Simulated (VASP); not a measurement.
# ZrGa2S2 (P6/mmm) in VASP: notebook, part 2 of 2

VASP 6.6.1. Earlier steps stand in the parts before.

**3. Single point, PBE**

This run uses another cell than the first one, of 21.88 Å³/atom.

INCAR

```
PREC = Accurate
ENCUT = 520
EDIFF = 1E-6
ISMEAR = 0
SIGMA = 0.1
LREAL = False
LASPH = True
NELM = 60
ALGO = Normal
ISIF = 2
LWAVE = False
LCHARG = True
GGA = PE
LELF = True
LVHAR = True
NBANDS = 33
```

KPOINTS

```
Automatic mesh
0
Gamma
  6 6 4
```

POSCAR

```
ZrGa2S2
1.0
    5.1460900600      0.0000000000      0.0000000000
   -2.5730450300      4.4566447200      0.0000000000
    0.0000000000      0.0000000000      4.7694841300
Zr Ga S
1 2 2
Direct
    0.0000000000      0.0000000000      0.0000000000
    0.3333333300      0.6666666700      0.5000000000
    0.6666666700      0.3333333300      0.5000000000
    0.3333333300      0.6666666700      0.0000000000
    0.6666666700      0.3333333300      0.0000000000
```

Potentials or basis: VASP PAW PBE potentials, release 64 (Zr_sv, Ga_d, S).

On the command line:

```
> cat potpaw_PBE.64/Zr_sv/POTCAR potpaw_PBE.64/Ga_d/POTCAR potpaw_PBE.64/S/POTCAR > POTCAR
> mpirun -np 1 vasp_std > vasp.out
```

OUTCAR:

```text
PREC = Accurate
   ENCUT = 520
   EDIFF = 1E-6
   ISMEAR = 0
   LREAL = False
   LASPH = True
   NELM = 60
   ISIF = 2
   GGA = PE

 ion  position               nearest neighbor table
   1  0.000  0.000  0.000-   4 2.97   5 2.97   4 2.97   5 2.97   5 2.97   4 2.97
   2  0.333  0.667  0.500-   4 2.38   4 2.38
   3  0.667  0.333  0.500-   5 2.38   5 2.38
   4  0.333  0.667  0.000-   2 2.38   2 2.38   1 2.97   1 2.97   1 2.97
   5  0.667  0.333  0.000-   3 2.38   3 2.38   1 2.97   1 2.97   1 2.97

  LATTYP: Found a hexagonal cell.
 ALAT       =     5.1460900600
 C/A-ratio  =     0.9268170736

  Lattice vectors:

 A1 = (   5.1460900600,   0.0000000000,   0.0000000000)
 A2 = (  -2.5730450300,   4.4566447200,   0.0000000000)
 A3 = (   0.0000000000,   0.0000000000,   4.7694841300)

Analysis of symmetry for initial positions (statically):
=====================================================================
 Subroutine PRICEL returns:
 Original cell was already a primitive cell.
[... 170 lines left out ...]

  energy without entropy =      -23.33792378  energy(sigma->0) =      -23.34773296

 E-fermi :   5.9346     XC(G=0): -10.1308

 val. band max:        5.8928863841   @ k =   0.1667   0.1667   0.2500
 cond. band min:       5.9628931563   @ k =   0.5000   0.0000   0.0000
 fundamental gap:      0.0700067722
 Fermi energy:         5.9346357724

 k-point     1 :       0.0000    0.0000    0.0000
  band No.  band energies     occupation
      1     -44.7676      2.00000
      2     -22.6958      2.00000
      3     -22.6906      2.00000
      4     -22.6906      2.00000
      5      -9.7055      2.00000
      6      -9.3092      2.00000
[... 745 lines left out ...]
     32       9.9072      0.00000
     33       9.9098      0.00000

------------------------ aborting loop because EDIFF is reached ----------------------------------------

  FORCE on cell =-STRESS in cart. coord.  units (eV):
  Direction    XX          YY          ZZ          XY          YZ          ZX
  --------------------------------------------------------------------------------------
  -------------------------------------------------------------------------------------
  Total       -7.9759711     -7.9759711      2.3894491      0.0000000      0.0000000     -0.0000000
  in kB     -116.8254203   -116.8254202     34.9986716      0.0000000      0.0000000     -0.0000000
  external PRESSURE =     -66.2173896 kB  Pullay stress =       0.0000000 kB

 VOLUME and BASIS-vectors are now :
 -----------------------------------------------------------------------------
  energy-cutoff  :      520.00
  volume of cell :      109.38
      direct lattice vectors                 reciprocal lattice vectors
     5.146090060  0.000000000  0.000000000     0.194322289  0.112192026  0.000000000
    -2.573045030  4.456644720  0.000000000     0.000000000  0.224384052  0.000000000
     0.000000000  0.000000000  4.769484130     0.000000000  0.000000000  0.209666281

 POSITION                                       TOTAL-FORCE (eV/Angst)
 -----------------------------------------------------------------------------------
      0.00000      0.00000      0.00000         0.000000     -0.000000      0.000000
     -0.00000      2.97110      2.38474        -0.000000      0.000000      0.000000
      2.57305      1.48555      2.38474         0.000000      0.000000      0.000000
     -0.00000      2.97110      0.00000        -0.000000     -0.000000      0.000000
      2.57305      1.48555      0.00000         0.000000      0.000000      0.000000
 -----------------------------------------------------------------------------------
    total drift:                                0.000000     -0.000000      0.000000

  FREE ENERGIE OF THE ION-ELECTRON SYSTEM (eV)
  ---------------------------------------------------
  free  energy   TOTEN  =       -23.3575421372 eV

  energy  without entropy=      -23.3379237825  energy(sigma->0) =      -23.34773296
```

stdout:

```text
POSCAR found type information on POSCAR ZrGaS
 POSCAR found :  3 types and       5 ions
 scaLAPACK will be used
 LDA part: xc-table for (Slater+PW92), standard interpolation
 POSCAR, INCAR and KPOINTS ok, starting setup
 FFT: planning ... GRIDC
 FFT: planning ... GRID_SOFT
 FFT: planning ... GRID
 WAVECAR not read
 entering main loop
```

It took 39 s on 1 thread of Intel Xeon 6975P-C (Granite Rapids), shared host; peak memory 0.26 GiB.

Results:

```
Free energy            : -23.3575 eV
Pressure               : -6.6 GPa
Band gap on the k mesh : zero (bands 25 and 26 overlap by 0.91 eV)
```

Stress tensor (GPa, compression positive):
```
-11.68   0.00   0.00
  0.00 -11.68   0.00
  0.00   0.00   3.50
```

Levels at points of the mesh, in eV from the Fermi level:
```
           k point  band 21  band 22  band 23  band 24  band 25  band 26  band 27  band 28  band 29  band 30
(0.00, 0.00, 0.00)    -4.15    -2.46    -2.46    -1.05     0.25     0.25     0.25     1.27     1.27     1.93
(0.50, 0.00, 0.00)    -4.90    -3.71    -2.48    -2.15    -0.73     0.03     0.52     0.55     0.93     2.60
(0.00, 0.00, 0.50)    -2.11    -2.11    -0.59    -0.59    -0.43    -0.43    -0.05     0.44     2.26     2.51
(0.50, 0.00, 0.50)    -2.33    -2.12    -1.98    -1.27     0.48     0.55     0.81     0.85     1.73     2.42
```

Caveat: the stress differs along the axes, from -12 to 3 GPa.

**4. Single point, PBE**

This run uses another cell than the first one, of 19.74 Å³/atom.

INCAR

```
ALGO = Normal ; EDIFF = 1E-7
ENCUT = 520 ; GGA = PE
ISIF = 2 ; ISMEAR = 0
LASPH = T ; LCHARG = T
LELF = T ; LREAL = F
LVHAR = T ; LWAVE = F
NBANDS = 33 ; NELM = 80
PREC = Accurate ; SIGMA = 0.1
```

KPOINTS

```
k-points
0
Gamma
  12 12 8
```

POSCAR

```
ZrGa2S2
1.0
    4.6754522565      0.0000000000      0.0000000000
   -2.3377261282      4.0490604284      0.0000000000
    0.0000000000      0.0000000000      5.2137849246
Zr Ga S
1 2 2
Direct
    0.0000000000      0.0000000000      0.0000000000
    0.3333333333      0.6666666667      0.5000000000
    0.6666666667      0.3333333333      0.5000000000
    0.3333333333      0.6666666667      0.0000000000
    0.6666666667      0.3333333333      0.0000000000
```

On the command line:

```
> cat potpaw_PBE.64/Zr_sv/POTCAR potpaw_PBE.64/Ga_d/POTCAR potpaw_PBE.64/S/POTCAR > POTCAR
> mpirun -np 1 vasp_std > vasp.out
```

Wall time 2.2 min (1 thread of Intel Xeon 6975P-C (Granite Rapids), shared host); peak memory 0.42 GiB.

The run converged. Its results:

| Property | Result |
| --- | --- |
| Free energy | -24.4154 eV |
| Pressure | 0.0 GPa |
| Band gap on the k mesh | zero (bands 25 and 26 overlap by 1.35 eV) |

Levels at points of the mesh, in eV from the Fermi level:
```
           k point  band 21  band 22  band 23  band 24  band 25  band 26  band 27  band 28  band 29  band 30
(0.00, 0.00, 0.00)    -2.74    -1.60    -1.60     0.08     0.36     0.36     0.89     0.98     0.98     4.07
(0.50, 0.00, 0.00)    -4.43    -4.18    -2.31    -1.09    -0.31    -0.15    -0.09     1.42     1.86     3.65
(0.00, 0.00, 0.50)    -1.69    -1.42    -1.42    -0.80    -0.18    -0.18    -0.01    -0.01     3.10     3.39
(0.50, 0.00, 0.50)    -2.27    -2.02    -1.17    -1.07    -1.03     0.43     1.37     1.70     1.79     1.87
```

**5. Summary**

| cell | k mesh | gap on the mesh (eV) | pressure (GPa) |
| --- | --- | --- | --- |
| a = 4.663, b = 4.663, c = 5.289 Å, angles 90.0, 90.0, 120.0°, 5 atoms | 6 × 6 × 4 | none | 0.1 |
| a = 5.146, b = 5.146, c = 4.769 Å, angles 90.0, 90.0, 120.0°, 5 atoms | 6 × 6 × 4 | none | -6.6 |
| a = 4.675, b = 4.675, c = 5.214 Å, angles 90.0, 90.0, 120.0°, 5 atoms | 12 × 12 × 8 | none | 0.0 |

Alike in all rows: task single point; level PBE; potentials or basis VASP PAW PBE potentials, release 64 (Zr_sv, Ga_d, S); no spin polarisation; cutoff (eV) 520; smearing gaussian 0.1 eV.

Caveats: the stress differs along the axes, from -12 to 3 GPa (at least some runs).

Absolute energies hang on the potentials; compare differences alone.

The gap in the log of VASP goes by the Fermi energy; the results here count the filled bands.